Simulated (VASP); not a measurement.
# RbCl in VASP: further runs, part 2 of 2

VASP 6.6.1. Earlier steps stand in the parts before.

## 3. Relaxation of the atoms, LDA (equal xy, yz and zx engineering shears of -0.5 %)

Contents of INCAR:

```
PREC     = Accurate       # precision mode
ENCUT    = 450            # plane-wave cutoff, eV
EDIFF    = 1E-7           # SCF threshold, eV
ISMEAR   = 0              # smearing method
SIGMA    = 0.01           # smearing width, eV
LREAL    = F              # projectors in reciprocal space
LASPH    = T              # aspherical terms in the spheres
NELM     = 120            # most SCF steps
ALGO     = Normal         # electronic algorithm
ISIF     = 2              # what is computed and relaxed
LWAVE    = F              # write WAVECAR
LCHARG   = F              # write CHGCAR
GGA      = CA             # functional
IBRION   = 2              # ionic algorithm
NSW      = 50             # ionic steps
EDIFFG   = -0.002         # ionic threshold
GGA_COMPAT= F            
NELMIN   = 4
```

Contents of KPOINTS:

```
Automatic mesh
0
Gamma
  6 6 6
```

Contents of POSCAR:

```
RbCl
1.0
   -0.0159427095      3.1805705484      3.1805705484
    3.1805705484     -0.0159427095      3.1805705484
    3.1805705484      3.1805705484     -0.0159427095
Rb Cl
1 1
Direct
    0.0000000000      0.0000000000      0.0000000000
    0.5000000000      0.5000000000      0.5000000000
```

Potentials or basis: VASP PAW LDA potentials, release 64 (Rb_sv, Cl).

Command:

```
cat potpaw_LDA.64/Rb_sv/POTCAR potpaw_LDA.64/Cl/POTCAR > POTCAR
mpirun -np 1 vasp_std > vasp.out
```

OUTCAR:

```text
PREC = Accurate
   ENCUT = 450
   EDIFF = 1E-7
   ISMEAR = 0
   LREAL = F
   LASPH = T
   NELM = 120
   ISIF = 2
   GGA = CA
   IBRION = 2
   NSW = 50
   EDIFFG = -0.002
   NELMIN = 4

 ion  position               nearest neighbor table
   1  0.000  0.000  0.000-   2 3.19   2 3.19   2 3.19   2 3.19   2 3.19   2 3.19
   2  0.500  0.500  0.500-   1 3.19   1 3.19   1 3.19   1 3.19   1 3.19   1 3.19

  LATTYP: Found a trigonal (rhomboedric) cell.
 ALAT       =     4.4980342592
 COS(alpha) =     0.4949812504

  Lattice vectors:

 A1 = (  -0.0159427095,   3.1805705484,   3.1805705484)
 A2 = (   3.1805705484,  -0.0159427095,   3.1805705484)
 A3 = (   3.1805705484,   3.1805705484,  -0.0159427095)

Analysis of symmetry for initial positions (statically):
=====================================================================
 Subroutine PRICEL returns:
 Original cell was already a primitive cell.

 Routine SETGRP: Setting up the symmetry group for a
 trigonal (rhombohedral) supercell.

 Subroutine GETGRP returns: Found 12 space group operations
 (whereof 12 operations were pure point group operations)
 out of a pool of 12 trial point group operations.

The static configuration has the point symmetry D_3d.

Analysis of symmetry for dynamics (positions and initial velocities):
=====================================================================
 Subroutine PRICEL returns:
 Original cell was already a primitive cell.

 Routine SETGRP: Setting up the symmetry group for a
 trigonal (rhombohedral) supercell.

 Subroutine GETGRP returns: Found 12 space group operations
 (whereof 12 operations were pure point group operations)
 out of a pool of 12 trial point group operations.

The dynamic configuration has the point symmetry D_3d.

 Subroutine INISYM returns: Found 12 space group operations
 (whereof 12 operations are pure point group operations),
 and found     1 'primitive' translations

----------------------------------------------------------------------------------------

                                     Primitive cell

  volume of cell :      64.8333

  direct lattice vectors                    reciprocal lattice vectors
    -0.015942709  3.180570548  3.180570548    -0.156027421  0.156813453  0.156813453
     3.180570548 -0.015942709  3.180570548     0.156813453 -0.156027421  0.156813453
     3.180570548  3.180570548 -0.015942709     0.156813453  0.156813453 -0.156027421

  length of vectors
     4.498034259  4.498034259  4.498034259     0.271155811  0.271155811  0.271155811

  position of ions in fractional coordinates (direct lattice)
     0.000000000  0.000000000  0.000000000
     0.500000000  0.500000000  0.500000000

  ion indices of the primitive-cell ions
   primitive index   ion index
                 1           1
                 2           2

----------------------------------------------------------------------------------------

 KPOINTS: Automatic mesh

Automatic generation of k-mesh.
 Grid dimensions read from file:
 generate k-points for:    6    6    6

 Generating k-lattice:

[... 43 lines left out ...]
   k-points           NKPTS =     32   k-points in BZ     NKDIM =     32   number of bands    NBANDS=     12
   number of dos      NEDOS =    301   number of ions     NIONS =      2
   total plane-waves  NPLWV =  32768
   dimension x,y,z NGX =    32 NGY =   32 NGZ =   32
   dimension x,y,z NGXF=    64 NGYF=   64 NGZF=   64
   ions per type =               1   1
   NGX,Y,Z   is equivalent  to a cutoff of  11.83, 11.83, 11.83 a.u.
   NGXF,Y,Z  is equivalent  to a cutoff of  23.65, 23.65, 23.65 a.u.
 SYSTEM =  unknown system
   PREC   = accura    normal or accurate (medium, high low for compatibility)
   ISTART =      0    job   : 0-new  1-cont  2-samecut
   ICHARG =      2    charge: 1-file 2-atom 10-const
   ISPIN  =      1    spin polarized calculation?
   LNONCOLLINEAR =      F non collinear calculations
   LSORBIT =      F    spin-orbit coupling
   LASPH  =      T    aspherical Exc in radial PAW
   ENCUT  =  450.0 eV  33.07 Ry    5.75 a.u.   7.78  7.78  7.78*2*pi/ulx,y,z
   NELM   =    120;   NELMIN=  4; NELMDL= -5     # of ELM steps
   EDIFF  = 0.1E-06   stopping-criterion for ELM
   LREAL  =      F    real-space projection
   EDIFFG = -.2E-02   stopping-criterion for IOM
   NSW    =     50    number of steps for IOM
   IBRION =      2    ionic relax: 0-MD 1-quasi-New 2-CG
   NFREE  =      1    steps in history (QN), initial steepest desc. (CG)
   ISIF   =      2    stress and relaxation
   ISYM   =      2    0-nonsym 1-usesym 2-fastsym
   POTIM  = 0.5000    time-step for ionic-motion
   TEBEG  =    0.0;   TEEND  =   0.0 temperature during run
   PSTRESS=    0.0 pullay stress
   NELECT =      16.0000    total number of electrons
   NUPDOWN=      -1.0000    fix difference up-down
   EMIN   =  10.00;   EMAX   =-10.00  energy-range for DOS
   EFERMI =   0.00;   METHOD = LEGACY
   ISMEAR =     0;   SIGMA  =   0.01  broadening in eV -4-tet -1-fermi 0-gaus
   EFERMI_NEDOS =   21; number of points for ismear=-14 and -15
   IALGO  =     38    algorithm
   IMIX   =      4    mixing-type and parameters
     AMIX     =   0.40;   BMIX     =  1.00
     AMIX_MAG =   1.60;   BMIX_MAG =  1.00
  volume/ion in A,a.u.               =      32.42       218.76
  Fermi-wavevector in a.u.,A,eV,Ry     =   1.026870  1.940503 14.346823  1.054462
  Thomas-Fermi vector in A             =   2.160785
   LORBIT       =      0    0 simple, 1 ext, 2 COOP (PROOUT), +10 PAW based schemes
   GGA     = CA    functional components
   LHFCALC =     F    Hartree Fock is set to
   AEXX    =    0.0000 exact exchange contribution
   IVDW    =     0    specifies the selected vdW correction
   LEPSILON=     F    determine dielectric tensor
   LRPA    =     F    only Hartree local field effects (RPA)
 conjugate gradient relaxation of ions
 non-spin polarized calculation
 Gauss-broadening in eV      SIGMA  =   0.01
  energy-cutoff  :      450.00
  volume of cell :       64.83
 maximum number of plane-waves:      1414
   NGX = 15   NGY = 15   NGZ = 15

 number of electron      15.9999998 magnetization

 Free energy of the ion-electron system (eV)
  ---------------------------------------------------
  ext. energy  EPLUGINS =         0.00000000
  ---------------------------------------------------
  free energy    TOTEN  =        -7.26726787 eV

  energy without entropy =       -7.26726787  energy(sigma->0) =       -7.26726787

 E-fermi :  -1.7007     XC(G=0):  -8.2923

 val. band max:       -1.7513505666   @ k =   0.0000   0.0000   0.0000
 cond. band min:       3.0978625856   @ k =   0.0000   0.0000   0.0000
 fundamental gap:      4.8492131522
 Fermi energy:        -1.7007435993

 k-point     1 :       0.0000    0.0000    0.0000
  band No.  band energies     occupation
      1     -25.3395      2.00000
      2     -13.7552      2.00000
      3      -9.4540      2.00000
      4      -9.4540      2.00000
      5      -9.4507      2.00000
      6      -1.7608      2.00000
      7      -1.7608      2.00000
      8      -1.7514      2.00000
      9       3.0979      0.00000
     10       5.9653      0.00000
     11       5.9653      0.00000
     12       6.0356      0.00000
[... 331 lines left out ...]
 k-point    24 :      -0.3333    0.5000    0.1667
  band No.  band energies     occupation
      1     -25.3037      2.00000
      2     -13.7340      2.00000
      3      -9.7906      2.00000
      4      -9.6690      2.00000
      5      -9.4723      2.00000
      6      -2.2143      2.00000
      7      -2.0471      2.00000
      8      -1.9398      2.00000
      9       4.7974      0.00000
     10       6.7041      0.00000
     11       7.1913      0.00000
     12       8.2664      0.00000

 [... further k-points ...]

------------------------ aborting loop because EDIFF is reached ----------------------------------------

  FORCE on cell =-STRESS in cart. coord.  units (eV):
  Direction    XX          YY          ZZ          XY          YZ          ZX
  --------------------------------------------------------------------------------------
  -------------------------------------------------------------------------------------
  Total        0.0098136      0.0098136      0.0098136      0.0094770      0.0094770      0.0094770
  in kB        0.2425167      0.2425167      0.2425167      0.2341986      0.2341986      0.2341986
  external PRESSURE =       0.2425167 kB  Pullay stress =       0.0000000 kB

 VOLUME and BASIS-vectors are now :
 -----------------------------------------------------------------------------
  energy-cutoff  :      450.00
  volume of cell :       64.83
      direct lattice vectors                 reciprocal lattice vectors
    -0.015942709  3.180570548  3.180570548    -0.156027421  0.156813453  0.156813453
     3.180570548 -0.015942709  3.180570548     0.156813453 -0.156027421  0.156813453
     3.180570548  3.180570548 -0.015942709     0.156813453  0.156813453 -0.156027421

 POSITION                                       TOTAL-FORCE (eV/Angst)
 -----------------------------------------------------------------------------------
      0.00000      0.00000      0.00000         0.000000      0.000000      0.000000
      3.17260      3.17260      3.17260        -0.000000     -0.000000     -0.000000
 -----------------------------------------------------------------------------------
    total drift:                                0.000000     -0.000000     -0.000000

  FREE ENERGIE OF THE ION-ELECTRON SYSTEM (eV)
  ---------------------------------------------------
  free  energy   TOTEN  =        -7.2672678677 eV

  energy  without entropy=       -7.2672678677  energy(sigma->0) =       -7.26726787

 reached required accuracy - stopping structural energy minimisation
```

It took 22 s on 1 thread of Intel Xeon Platinum 8375C at 2.90GHz (Ice Lake), shared host; peak memory 0.16 GiB.

What came out:

```
Free energy             : -7.2673 eV
Pressure after relaxing : 0.0 GPa
Band gap on the k mesh  : 4.85 eV, direct
```

Final structure:
```cif
data_structure
_symmetry_space_group_name_H-M 'P 1'
_symmetry_Int_Tables_number 1
_cell_length_a 4.4980
_cell_length_b 4.4980
_cell_length_c 4.4980
_cell_angle_alpha 60.331
_cell_angle_beta 60.331
_cell_angle_gamma 60.331
_cell_volume 64.83
loop_
_atom_site_label
_atom_site_type_symbol
_atom_site_fract_x
_atom_site_fract_y
_atom_site_fract_z
_atom_site_occupancy
Rb1 Rb 0.00000 0.00000 0.00000 1
Cl1 Cl 0.50000 0.50000 0.50000 1
```

Caveat: the cell differs from its parent crystal (equal xy, yz and zx engineering shears of -0.5 %); the relaxation stopped at its first step, so nothing moved.

## 4. Relaxation of the atoms, LDA (equal xy, yz and zx engineering shears of +0.5 %)

Contents of INCAR:

```
ALGO = Normal ; EDIFF = 1E-7
EDIFFG = -0.002 ; ENCUT = 450
GGA = CA ; GGA_COMPAT = F
IBRION = 2 ; ISIF = 2
ISMEAR = 0 ; LASPH = T
LCHARG = F ; LREAL = F
LWAVE = F ; NELM = 120
NELMIN = 4 ; NSW = 50
PREC = Accurate ; SIGMA = 0.01
```

Contents of KPOINTS:

```
k-points
0
Gamma
  6 6 6
```

Contents of POSCAR:

```
RbCl
1.0
    0.0159427095      3.1965132579      3.1965132579
    3.1965132579      0.0159427095      3.1965132579
    3.1965132579      3.1965132579      0.0159427095
Rb Cl
1 1
Direct
    0.0000000000      0.0000000000      0.0000000000
    0.5000000000      0.5000000000      0.5000000000
```

Command:

```
cat potpaw_LDA.64/Rb_sv/POTCAR potpaw_LDA.64/Cl/POTCAR > POTCAR
mpirun -np 1 vasp_std > vasp.out
```

It took 21 s on 1 thread of Intel Xeon Platinum 8375C at 2.90GHz (Ice Lake), shared host; peak memory 0.16 GiB.

It converged, with:

- Free energy: -7.2673 eV
- Pressure after relaxing: 0.0 GPa
- Band gap on the k mesh: 4.85 eV, direct

Final structure:
```
CELL_PARAMETERS angstrom
0.01594 3.19651 3.19651
3.19651 0.01594 3.19651
3.19651 3.19651 0.01594
ATOMIC_POSITIONS crystal
Rb 0.00000 0.00000 0.00000
Cl 0.50000 0.50000 0.50000
```

Levels at points of the mesh, in eV from the valence-band top:
```tsv
k point	band 5	band 6	band 7	band 8	band 9	band 10	band 11	band 12
(0.00, 0.00, 0.00)	-7.70	-0.01	0.00	0.00	4.85	7.70	7.77	7.77
(0.50, 0.00, 0.00)	-7.64	-1.10	-0.47	-0.46	7.65	7.97	10.22	10.28
(0.50, 0.50, 0.00)	-7.85	-0.32	-0.10	-0.09	5.74	8.14	9.80	10.11
(0.50, 0.50, 0.50)	-7.64	-1.10	-0.45	-0.45	7.64	7.94	10.22	10.22
```

Caveat: the cell differs from its parent crystal (equal xy, yz and zx engineering shears of +0.5 %); the relaxation stopped at its first step, so nothing moved.

## 5. The runs side by side

```tsv
task	cell	cutoff (eV)	gap on the mesh (eV)	pressure (GPa)
single point	a = 4.509 Å, angles 60.0°, 2 atoms	500	4.86	0.0
relaxation of the atoms	atoms relaxed from a = 4.498 Å, angles 60.3°, 2 atoms	450	4.85	0.0
relaxation of the atoms	atoms relaxed from a = 4.521 Å, angles 59.7°, 2 atoms	450	4.85	0.0
```

Alike in all rows: level LDA; potentials or basis VASP PAW LDA potentials, release 64 (Rb_sv, Cl); no spin polarisation; k mesh 6 × 6 × 6; smearing gaussian 0.01 eV.

Caveats: the relaxation stopped at its first step, so nothing moved (some runs).

Absolute energies hang on the potentials; compare differences alone.
